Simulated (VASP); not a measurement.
# MgB2 (P6/mmm) in VASP: phonons with r2SCAN

Aim: the phonons of MgB2 with r2SCAN.

Program: VASP 6.6.1. These are calculated values, not measurements. Logs are shortened: lines on timing, memory, paths and dates and some standing lists are left out, and cuts for length are marked.

**1. The cell of the first run**

It takes space group P6/mmm (No. 191, hexagonal). Conventional cell: a = 3.069 Å, b = 3.069 Å, c = 3.512 Å, α = 90.00°, β = 90.00°, γ = 120.00°. Within 3.3 Å of Mg (site symmetry 6/mmm) lie 12 B at 2.49 Å and 6 Mg at 3.07 Å. Within 2.5 Å of B (site symmetry -6m2) lie 3 B at 1.77 Å and 6 Mg at 2.49 Å.

**2. Phonons, r2SCAN**

Contents of INCAR:

```
SYSTEM = MgB2
PREC = Accurate
ENCUT = 520
EDIFF = 1E-8
ISMEAR = 0
SIGMA = 0.1
LREAL = .False.
LASPH = .True.
NELM = 60
ALGO = Normal
ISIF = 2
LWAVE = .False.
LCHARG = .False.
METAGGA = R2SCAN
LMIXTAU = .True.
NBANDS = 11
IBRION = 6
NFREE = 2
POTIM = 0.015
NSW = 1
KPAR = 8
```

Contents of KPOINTS:

```
regular mesh
0
Gamma
  30 30 24
  0 0 0
```

Contents of POSCAR:

```
MgB2
1.0
    3.0685611406      0.0000000000      0.0000000000
   -1.5342805703      2.6574519008      0.0000000000
    0.0000000000      0.0000000000      3.5116167897
Mg B
1 2
Direct
    0.0000000000      0.0000000000      0.0000000000
    0.3333333333      0.6666666667      0.5000000000
    0.6666666667      0.3333333333      0.5000000000
```

Potentials or basis: VASP PAW PBE potentials, release 64 (Mg, B).

The run is started by

```
> cat potpaw_PBE.64/Mg/POTCAR potpaw_PBE.64/B/POTCAR > POTCAR
> mpirun -np 8 vasp_std > vasp.out
```

OUTCAR:

```text
SYSTEM = MgB2
   PREC = Accurate
   ENCUT = 520
   EDIFF = 1E-8
   ISMEAR = 0
   LREAL = .False.
   LASPH = .True.
   NELM = 60
   ISIF = 2
   METAGGA = R2SCAN
   IBRION = 6
   NFREE = 2
   POTIM = 0.015
   NSW = 1

 ion  position               nearest neighbor table
   1  0.000  0.000  0.000-   2 2.49   3 2.49   2 2.49   3 2.49   2 2.49   2 2.49   3 2.49   3 2.49
                             3 2.49   3 2.49   2 2.49   2 2.49
   2  0.333  0.667  0.500-   3 1.77   3 1.77   3 1.77   1 2.49   1 2.49   1 2.49   1 2.49   1 2.49
                             1 2.49
   3  0.667  0.333  0.500-   2 1.77   2 1.77   2 1.77   1 2.49   1 2.49   1 2.49   1 2.49   1 2.49
                             1 2.49

  LATTYP: Found a hexagonal cell.
 ALAT       =     3.0685611406
 C/A-ratio  =     1.1443854721

  Lattice vectors:

 A1 = (   3.0685611406,   0.0000000000,   0.0000000000)
 A2 = (  -1.5342805703,   2.6574519008,   0.0000000000)
 A3 = (   0.0000000000,   0.0000000000,   3.5116167897)

Analysis of symmetry for initial positions (statically):
=====================================================================
 Subroutine PRICEL returns:
 Original cell was already a primitive cell.

 Routine SETGRP: Setting up the symmetry group for a
 hexagonal supercell.

 Subroutine GETGRP returns: Found 24 space group operations
 (whereof 24 operations were pure point group operations)
 out of a pool of 24 trial point group operations.

The static configuration has the point symmetry D_6h.

Analysis of symmetry for dynamics (positions and initial velocities):
=====================================================================
 Subroutine PRICEL returns:
 Original cell was already a primitive cell.

 Routine SETGRP: Setting up the symmetry group for a
 hexagonal supercell.

 Subroutine GETGRP returns: Found 24 space group operations
 (whereof 24 operations were pure point group operations)
 out of a pool of 24 trial point group operations.

The dynamic configuration has the point symmetry D_6h.

 Subroutine INISYM returns: Found 24 space group operations
 (whereof 24 operations are pure point group operations),
 and found     1 'primitive' translations

----------------------------------------------------------------------------------------

                                     Primitive cell

  volume of cell :      28.6357

  direct lattice vectors                    reciprocal lattice vectors
     3.068561141  0.000000000  0.000000000     0.325885636  0.188150160  0.000000000
    -1.534280570  2.657451901  0.000000000     0.000000000  0.376300320  0.000000000
     0.000000000  0.000000000  3.511616790     0.000000000  0.000000000  0.284769113

  length of vectors
     3.068561141  3.068561141  3.511616790     0.376300320  0.376300320  0.284769113

  position of ions in fractional coordinates (direct lattice)
     0.000000000  0.000000000  0.000000000
     0.333333333  0.666666667  0.500000000
     0.666666667  0.333333333  0.500000000

  ion indices of the primitive-cell ions
   primitive index   ion index
                 1           1
                 2           2
                 3           3

----------------------------------------------------------------------------------------

 KPOINTS: regular mesh

Automatic generation of k-mesh.
 Grid dimensions read from file:
 generate k-points for:   30   30   24

 Generating k-lattice:

[... 63 lines left out ...]
   EDIFFG = 0.1E-06   stopping-criterion for IOM
   NSW    =     73    number of steps for IOM
   IBRION =      6    ionic relax: 0-MD 1-quasi-New 2-CG
   NFREE  =      2    steps in history (QN), initial steepest desc. (CG)
   ISIF   =      2    stress and relaxation
   ISYM   =      2    0-nonsym 1-usesym 2-fastsym
   POTIM  = 0.0150    time-step for ionic-motion
   TEBEG  =    0.0;   TEEND  =   0.0 temperature during run
   PSTRESS=    0.0 pullay stress
   NELECT =       8.0000    total number of electrons
   NUPDOWN=      -1.0000    fix difference up-down
   EMIN   =  10.00;   EMAX   =-10.00  energy-range for DOS
   EFERMI =   0.00;   METHOD = LEGACY
   ISMEAR =     0;   SIGMA  =   0.10  broadening in eV -4-tet -1-fermi 0-gaus
   EFERMI_NEDOS =   21; number of points for ismear=-14 and -15
   IALGO  =     38    algorithm
   IMIX   =      4    mixing-type and parameters
     AMIX     =   0.40;   BMIX     =  1.00
     AMIX_MAG =   1.60;   BMIX_MAG =  1.00
  volume/ion in A,a.u.               =       9.55        64.41
  Fermi-wavevector in a.u.,A,eV,Ry     =   1.070210  2.022404 15.583429  1.145350
  Thomas-Fermi vector in A             =   2.205913
   LORBIT       =      0    0 simple, 1 ext, 2 COOP (PROOUT), +10 PAW based schemes
   METAGGA = R2SCAN    functional components
   LHFCALC =     F    Hartree Fock is set to
   AEXX    =    0.0000 exact exchange contribution
   IVDW    =     0    specifies the selected vdW correction
   LEPSILON=     F    determine dielectric tensor
   LRPA    =     F    only Hartree local field effects (RPA)
 finite differences with symmetry
 non-spin polarized calculation
 Gauss-broadening in eV      SIGMA  =   0.10
  energy-cutoff  :      520.00
  volume of cell :       28.64
 maximum number of plane-waves:       787
 NGX is ok and might be reduce to    24
   NGX = 11   NGY = 11   NGZ = 13

--------------------------------------- Ionic step        1  -------------------------------------------

 number of electron       8.0000000 magnetization

 Free energy of the ion-electron system (eV)
  ---------------------------------------------------
  ext. energy  EPLUGINS =         0.00000000
  ---------------------------------------------------
  free energy    TOTEN  =       -19.40565452 eV

  energy without entropy =      -19.40238597  energy(sigma->0) =      -19.40402024

------------------------ aborting loop because EDIFF is reached ----------------------------------------

  FORCE on cell =-STRESS in cart. coord.  units (eV):
  Direction    XX          YY          ZZ          XY          YZ          ZX
  --------------------------------------------------------------------------------------
  -------------------------------------------------------------------------------------
  Total       -0.0663722     -0.0663722     -0.0982391      0.0000000      0.0000000      0.0000000
  in kB       -3.7135545     -3.7135545     -5.4965207      0.0000000      0.0000000      0.0000000
  external PRESSURE =      -4.3078766 kB  Pullay stress =       0.0000000 kB
[... 283 lines left out ...]
--------------------------------------- Ionic step        9  -------------------------------------------

 number of electron       8.0000000 magnetization

 Free energy of the ion-electron system (eV)
  ---------------------------------------------------
  ext. energy  EPLUGINS =         0.00000000
  ---------------------------------------------------
  free energy    TOTEN  =       -19.40434539 eV

  energy without entropy =      -19.40107830  energy(sigma->0) =      -19.40271185

 E-fermi :   5.3659     XC(G=0): -11.5854

 val. band max:        5.3655217281   @ k =   0.0000   0.0667   0.0833
 cond. band min:       5.3675123612   @ k =  -0.2333   0.5000   0.4583
 fundamental gap:      0.0019906331
 Fermi energy:         5.3659440772

 k-point     1 :       0.0000    0.0000    0.0000
  band No.  band energies     occupation
      1      -7.9337      2.00000
      2       2.1928      2.00000
      3       5.7783      0.00000
      4       5.7783      0.00000
      5       7.3440      0.00000
      6      12.0726      0.00000
      7      12.0726      0.00000
      8      14.0391      0.00000
      9      16.3090      0.00000
     10      19.3790      0.00000
     11      22.7610      0.00000
[... 309 lines left out ...]
 k-point    24 :       0.2667    0.0333    0.0000
  band No.  band energies     occupation
      1      -6.4504      2.00000
      2       0.9967      2.00000
      3       3.6277      2.00000
      4       3.7406      2.00000
      5       8.6197      0.00000
      6      11.1340      0.00000
      7      12.0227      0.00000
      8      15.2155      0.00000
      9      16.9646      0.00000
     10      19.7259      0.00000
     11      20.8764      0.00000

 [... further k-points ...]
[... 5 lines left out ...]
  --------------------------------------------------------------------------------------
  -------------------------------------------------------------------------------------
  Total       -0.0648438     -0.0648438     -0.0977570      0.0000000      0.0000000      0.0000000
  in kB       -3.6280345     -3.6280345     -5.4695456      0.0000000      0.0000000      0.0000000
  external PRESSURE =      -4.2418715 kB  Pullay stress =       0.0000000 kB
[... 18 lines left out ...]
  FREE ENERGIE OF THE ION-ELECTRON SYSTEM (eV)
  ---------------------------------------------------
  free  energy   TOTEN  =       -19.4043453865 eV

  energy  without entropy=      -19.4010783048  energy(sigma->0) =      -19.40271185

 INTERNAL STRAIN TENSORS FROM DISPLACED ATOMS
 ============================================

 INTERNAL STRAIN TENSOR FOR ION    1 for displacements in x,y,z  (eV/Angst):
          X           Y           Z          XY          YZ          ZX
  --------------------------------------------------------------------------------
  x     0.00000     0.00000     0.00000     0.00000     0.00000     0.00000
  y     0.00000     0.00000     0.00000     0.00000     0.00000     0.00000
  z     0.00000     0.00000     0.00000     0.00000     0.00000     0.00000

 INTERNAL STRAIN TENSOR FOR ION    3 for displacements in x,y,z  (eV/Angst):
          X           Y           Z          XY          YZ          ZX
  --------------------------------------------------------------------------------
  x    -0.00000     0.00000     0.00000     2.68384     0.00000     0.00000
  y     2.68384    -2.68384     0.00000    -0.00000     0.00000     0.00000
  z     0.00000     0.00000     0.00000    -0.00000     0.00000     0.00000

 Eigenvectors and eigenvalues of the dynamical matrix
 ----------------------------------------------------

   1 f  =   21.194942 THz   133.171746 2PiTHz  706.987154 cm-1    87.655196 meV
             X         Y         Z           dx          dy          dz
      0.000000  0.000000  0.000000    -0.000000    0.000000    0.000000
     -0.000000  1.771635  1.755808    -0.000000    0.000000   -0.707107
      1.534281  0.885817  1.755808     0.000000   -0.000000    0.707107
[... 43 lines left out ...]
   9 f/i=    0.016338 THz     0.102654 2PiTHz    0.544975 cm-1     0.067568 meV
             X         Y         Z           dx          dy          dz
      0.000000  0.000000  0.000000    -0.000000   -0.000000    0.728396
     -0.000000  1.771635  1.755808    -0.000000   -0.000000    0.484478
      1.534281  0.885817  1.755808    -0.000000   -0.000000    0.484478

 ELASTIC MODULI CONTR FROM IONIC RELAXATION (kBar)
 Direction    XX          YY          ZZ          XY          YZ          ZX
 --------------------------------------------------------------------------------
 XX         -62.4193     62.4193     -0.0000      0.0000      0.0000      0.0000
 YY          62.4193    -62.4193      0.0000     -0.0000      0.0000      0.0000
 ZZ          -0.0000      0.0000     -0.0000      0.0000      0.0000      0.0000
 XY           0.0000     -0.0000      0.0000    -62.4193      0.0000      0.0000
 YZ           0.0000      0.0000      0.0000      0.0000      0.0000      0.0000
 ZX           0.0000      0.0000      0.0000      0.0000      0.0000      0.0000
 --------------------------------------------------------------------------------
```

Wall time 16 min (8 MPI ranks of Intel Xeon 6975P-C (Granite Rapids), shared host); peak memory 2.8 GiB.

Results:

| Property | Result |
| --- | --- |
| Highest phonon frequency at Γ | 707 cm⁻¹ |

Phonon frequencies in cm⁻¹ (negative: imaginary):
```tsv
q point	frequencies
(0.000, 0.000, 0.000)	-1 0 0 342 342 402 570 570 707
```

Caveat: the PAW data sets were made with another functional, which shifts forces and pressure a little.
